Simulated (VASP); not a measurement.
# Mo30Ru (a cell with a defect) in VASP: further runs, part 2 of 2

VASP 6.6.1.

## (3) Single point, PBE

Input file INCAR:

```
SYSTEM = Mo30Ru
  PREC = Accurate
  ENCUT = 400
  EDIFF = 1E-6
  ISMEAR = 1
  SIGMA = 0.1
  LREAL = Auto
  LASPH = .True.
  NELM = 120
  ALGO = Normal
  ISIF = 2
  LWAVE = .False.
  LCHARG = .False.
  GGA = PE
  NBANDS = 238
  GGA_COMPAT = .False.
```

Input file KPOINTS:

```
regular mesh
0
Gamma
  1 1 1
  0 0 0
```

Input file POSCAR:

```
Mo30Ru
1.0
    0.0000000000      6.3226243300      6.3226243300
    6.3226243300      0.0000000000      6.3226243300
    6.3226243300      6.3226243300      0.0000000000
Mo Ru
30 1
Direct
   -0.0009720938     -0.0005254774     -0.0007033233
    0.1229006340      0.1233602196      0.1231786481
    0.2462287614      0.2466925002      0.2465003683
   -0.0032416217     -0.0028057546      0.5034617911
    0.1258773304      0.1263278776      0.6237680137
    0.2528292526      0.2532832504      0.7407453888
    0.3744068316      0.3748555985      0.8761649580
   -0.0032557482      0.5036594666     -0.0029945276
    0.1258728420      0.6239681088      0.1261452583
    0.2528365445      0.7409134909      0.2531051470
    0.3744268401      0.8763379800      0.3746589925
    0.0120928765      0.4947257442      0.4945491966
    0.1234043270      0.6234938467      0.6233009559
    0.2484084878      0.7507246944      0.7505394511
    0.3730616155      0.8753570053      0.8751718487
    0.5032055263     -0.0028077184     -0.0029953599
    0.6235210731      0.1263323683      0.1261383761
    0.7404721573      0.2532904069      0.2531124780
    0.8758898547      0.3748671928      0.3746718733
    0.4942706186      0.0125401373      0.4945512351
    0.6230358136      0.1238527923      0.6232995898
    0.7502700900      0.2488605228      0.7505325588
    0.8749102999      0.3735041052      0.8751725508
    0.4942966922      0.4947449381      0.0123185823
    0.6230441556      0.6234841789      0.1236484988
    0.7502664813      0.7507240669      0.2486736674
    0.8748945837      0.8753644148      0.3733264110
    0.6272799167      0.6277249137      0.6275321823
    0.7487620387      0.7492066795      0.7490059202
    0.8752761278      0.8757313741      0.8755328397
    0.5039358050      0.5044067686      0.5042277547
```

Potentials or basis: VASP PAW PBE potentials, release 64 (Mo_sv, Ru_pv).

On the command line:

```
> cat potpaw_PBE.64/Mo_sv/POTCAR potpaw_PBE.64/Ru_pv/POTCAR > POTCAR
> mpirun -np 1 vasp_gam > vasp.out
```

OUTCAR:

```text
SYSTEM = Mo30Ru
   PREC = Accurate
   ENCUT = 400
   EDIFF = 1E-6
   ISMEAR = 1
   LREAL = Auto
   LASPH = .True.
   NELM = 120
   ISIF = 2
   GGA = PE

 ion  position               nearest neighbor table
   1  0.999  0.999  0.999-  30 2.71   2 2.71  23 2.73  27 2.73  15 2.73   9 2.74  17 2.74   5 2.74
                            14 3.15  26 3.15  22 3.15   6 3.21  10 3.21  18 3.21
   2  0.123  0.123  0.123-   3 2.70   1 2.71   4 2.78   8 2.78  16 2.78  18 2.79   6 2.79  10 2.79
                            23 3.14  27 3.14  15 3.14  19 3.18   7 3.18  11 3.18
   3  0.246  0.247  0.247-   2 2.70   7 2.70  19 2.70  11 2.70   5 2.76   9 2.76  17 2.76  12 3.14
                            20 3.14  24 3.14   4 3.16   8 3.16  16 3.16
   4  0.997  0.997  0.503-  30 2.72  13 2.73  21 2.73  27 2.73  11 2.76  19 2.76   5 2.76   2 2.78
                            29 3.14  14 3.15  22 3.15   3 3.16  18 3.20  10 3.20
   5  0.126  0.126  0.624-  20 2.69  12 2.69   6 2.71   1 2.74  14 2.74  22 2.74   3 2.76   4 2.76
                            23 3.15  15 3.15  19 3.16  11 3.16  30 3.17
   6  0.253  0.253  0.741-  21 2.70  13 2.70   5 2.71  23 2.76  15 2.76   7 2.76   2 2.79  12 3.08
                            20 3.08  31 3.18  16 3.20   8 3.20   1 3.21
   7  0.374  0.375  0.876-   3 2.70  31 2.72  22 2.74  14 2.74  24 2.75   8 2.76  16 2.76   6 2.76
                            17 3.16   9 3.16   2 3.18  13 3.19  21 3.19  28 3.20
   8  0.997  0.504  0.997-  30 2.72  25 2.73  13 2.73  23 2.73   7 2.76  19 2.76   9 2.76   2 2.78
                            29 3.14  14 3.15  26 3.15   3 3.16   6 3.20  18 3.20
   9  0.126  0.624  0.126-  12 2.69  24 2.69  10 2.71   1 2.74  14 2.74  26 2.74   3 2.76   8 2.76
[... 31 lines left out ...]
  25  0.623  0.623  0.124-  24 2.69  18 2.70  10 2.70   8 2.73  16 2.73  29 2.74  26 2.77  31 2.78
                            23 3.15  15 3.15  11 3.19  19 3.19  30 3.19
  26  0.750  0.751  0.249-  30 2.72  27 2.73   9 2.74  17 2.74  11 2.74  19 2.74  28 2.77  25 2.77
                            31 3.12   1 3.15  16 3.15   8 3.15  20 3.21  12 3.21
  27  0.875  0.875  0.373-   4 2.73  26 2.73   1 2.73  29 2.74  18 2.76  10 2.76  20 2.78  12 2.78
                            28 3.13   2 3.14  21 3.15  13 3.15  17 3.15   9 3.15
  28  0.627  0.628  0.628-  29 2.66  31 2.70  26 2.77  22 2.77  14 2.77  24 2.81  12 2.81  20 2.81
                            27 3.13  23 3.13  15 3.13  19 3.20  11 3.20   7 3.20
  29  0.749  0.749  0.749-  28 2.66  13 2.74  25 2.74  21 2.74  27 2.74  15 2.74  23 2.74  30 2.77
                             8 3.14   4 3.14  16 3.14  24 3.22  12 3.22  20 3.22
  30  0.875  0.876  0.876-   1 2.71  16 2.72   4 2.72   8 2.72  22 2.72  14 2.72  26 2.72  29 2.77
                             5 3.17  17 3.17   9 3.17  13 3.19  21 3.19  25 3.19
  31  0.504  0.504  0.504-  28 2.70  11 2.72   7 2.72  19 2.72  13 2.78  21 2.78  25 2.78  14 3.12
                            22 3.12  26 3.12  10 3.18   6 3.18  18 3.18

[... 214 lines left out ...]
  free energy    TOTEN  =      -347.44399481 eV

  energy without entropy =     -347.46462374  energy(sigma->0) =     -347.45087112

 E-fermi :  12.1289     XC(G=0): -13.0861

 val. band max:       11.9512515168   @ k =   0.0000   0.0000   0.0000
 cond. band min:      12.2166782462   @ k =   0.0000   0.0000   0.0000
 fundamental gap:      0.2654267294
 Fermi energy:        12.1288592043

 k-point     1 :       0.0000    0.0000    0.0000
  band No.  band energies     occupation
      1     -49.3336      2.00000
      2     -49.2401      2.00000
      3     -49.1895      2.00000
      4     -49.1621      2.00000
      5     -49.1619      2.00000
      6     -49.1408      2.00000
[... 221 lines left out ...]
    228      13.4140     -0.00000
    229      13.4141     -0.00000
 [bands above 229 left out]

------------------------ aborting loop because EDIFF is reached ----------------------------------------

  FORCE on cell =-STRESS in cart. coord.  units (eV):
  Direction    XX          YY          ZZ          XY          YZ          ZX
  --------------------------------------------------------------------------------------
  -------------------------------------------------------------------------------------
  Total      -44.3893199    -44.3880891    -44.3850670      1.4717848      1.4687557      1.4701125
  in kB     -140.6912030   -140.6873021   -140.6777236      4.6647973      4.6551964      4.6594969
  external PRESSURE =    -140.6854096 kB  Pullay stress =       0.0000000 kB

 VOLUME and BASIS-vectors are now :
 -----------------------------------------------------------------------------
  energy-cutoff  :      400.00
  volume of cell :      505.50
      direct lattice vectors                 reciprocal lattice vectors
     0.000000000  6.322624330  6.322624330    -0.079081086  0.079081086  0.079081086
     6.322624330  0.000000000  6.322624330     0.079081086 -0.079081086  0.079081086
     6.322624330  6.322624330  0.000000000     0.079081086  0.079081086 -0.079081086

 POSITION                                       TOTAL-FORCE (eV/Angst)
 -----------------------------------------------------------------------------------
     12.63748     12.63466     12.63578         0.001843      0.001008      0.001679
      1.55877      1.55587      1.55701        -0.001642     -0.000379     -0.000872
      3.11827      3.11534      3.11656         0.007944      0.009596      0.009766
      9.48808      9.48533     12.60701        -0.003451     -0.004581      0.003960
      4.74257      4.73973      1.59460         0.000576      0.000675     -0.002644
      6.28487      6.28200      3.19996        -0.006533     -0.006070      0.008064
[... 23 lines left out ...]
     11.07259     11.06971     11.07096        -0.000380     -0.000413     -0.001105
      6.37722      6.37424      6.37537        -0.011483     -0.011372     -0.010275
 -----------------------------------------------------------------------------------
    total drift:                                0.000447     -0.003647     -0.002004

  FREE ENERGIE OF THE ION-ELECTRON SYSTEM (eV)
  ---------------------------------------------------
  free  energy   TOTEN  =      -347.4439948136 eV

  energy  without entropy=     -347.4646237380  energy(sigma->0) =     -347.45087112
```

stdout:

```text
POSCAR found type information on POSCAR MoRu
 POSCAR found :  2 types and      31 ions
 scaLAPACK will be used
 LDA part: xc-table for (Slater+PW92), standard interpolation
 POSCAR, INCAR and KPOINTS ok, starting setup
 FFT: planning ... GRIDC
 FFT: planning ... GRID_SOFT
 FFT: planning ... GRID
 WAVECAR not read
 entering main loop
```

It took 8.6 min on 1 thread of Intel Xeon 8259CL, shared host; peak memory 0.48 GiB.

What came out:

```yaml
Free_energy: -347.4440 eV
Pressure: -14.1 GPa
Largest_force: 0.019 eV/Å
```

Forces in eV/Å, atoms in the order of the input:
```
Mo   0.002  0.001  0.002
Mo  -0.002  0.000 -0.001
Mo   0.008  0.010  0.010
Mo  -0.003 -0.005  0.004
Mo   0.001  0.001 -0.003
Mo  -0.007 -0.006  0.008
Mo  -0.003 -0.004  0.010
Mo  -0.004  0.005 -0.004
Mo  -0.001 -0.002  0.000
Mo  -0.007  0.008 -0.006
Mo  -0.002  0.009 -0.005
Mo  -0.006  0.005  0.007
Mo   0.002  0.007  0.006
Mo  -0.006  0.001  0.001
Mo   0.000  0.000  0.000
Mo   0.004 -0.003 -0.003
Mo  -0.003 -0.001 -0.001
Mo   0.007 -0.008 -0.007
Mo   0.009 -0.003 -0.004
Mo   0.005 -0.006  0.007
Mo   0.007  0.002  0.007
Mo   0.001 -0.005  0.001
Mo   0.000  0.000  0.001
Mo   0.007  0.008 -0.008
Mo   0.008  0.007  0.002
Mo   0.000  0.001 -0.005
Mo   0.000  0.001  0.000
Mo  -0.007 -0.007 -0.007
Mo  -0.002 -0.002 -0.002
Mo   0.000  0.000 -0.001
Ru  -0.011 -0.011 -0.010
```

Caveat: the k points lie up to 0.86 Å⁻¹ apart.
